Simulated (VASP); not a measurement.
The system is K3RuW.

```xyz
5
Lattice="5.0642 0.0000 0.0000 0.0000 5.0642 0.0000 0.0000 0.0000 5.0642" Properties=species:S:1:pos:R:3 pbc="T T T"
K     2.5321    0.0000    0.0000
K     0.0000    2.5321    0.0000
K     0.0000    0.0000    2.5321
Ru    0.0000    0.0000    0.0000
W     2.5321    2.5321    2.5321
```

The cell was generated, and may not be a known phase.

* Program: VASP 6.6.1
* Task: relaxation of cell and atoms
* Functional: PBE
* Potentials or basis: VASP PAW PBE potentials, release 64 (K_sv, Ru_pv, W_sv)
* Cutoff: 500 eV
* k mesh: 3 × 3 × 3
* Occupations: gaussian, width 0.2 eV
* Spin: no spin polarisation

At the start: pressure 9.0 GPa; volume 25.97 Å³/atom.

Problem. Where does the relaxation end?

Solution. Over 5 steps the energy falls by 251.1 meV/atom and the volume is 40.24 Å³/atom (+54.9 %); space group Pm-3m (No. 221, to 0.1 Å) before and after.

The path:
```tsv
step	energy change (eV)	largest force (eV/Å)	pressure (GPa)	volume (Å³)
1	0.0000	0.0000	9.03	129.87
2	-0.9812	0.0000	2.74	159.39
3	-1.1994	0.0000	1.00	178.89
4	-1.1975	0.0000	-0.72	222.53
5	-1.2556	0.0000	-0.10	201.19
```

Final structure:
```xyz
5
Lattice="5.8597 0.0000 0.0000 0.0000 5.8597 0.0000 0.0000 0.0000 5.8597" Properties=species:S:1:pos:R:3 pbc="T T T"
K     2.9298    0.0000    0.0000
K     0.0000    2.9298    0.0000
K     0.0000    0.0000    2.9298
Ru    0.0000    0.0000    0.0000
W     2.9298    2.9298    2.9298
```

Caveat: the k points lie up to 0.36 Å⁻¹ apart in the final cell, too coarse for converged energies and pressures of a metal; the volume moved by over 15 % at a fixed basis, so the end points are rough.

Cost: the PBE cell relaxation behind this (5 atoms in its input) took 98 s of wall time on one MPI rank of Intel Xeon 6975P-C (Granite Rapids). The command was `mpirun -np 1 vasp_std > vasp.out`. The host was shared with other jobs, which can slow a run.
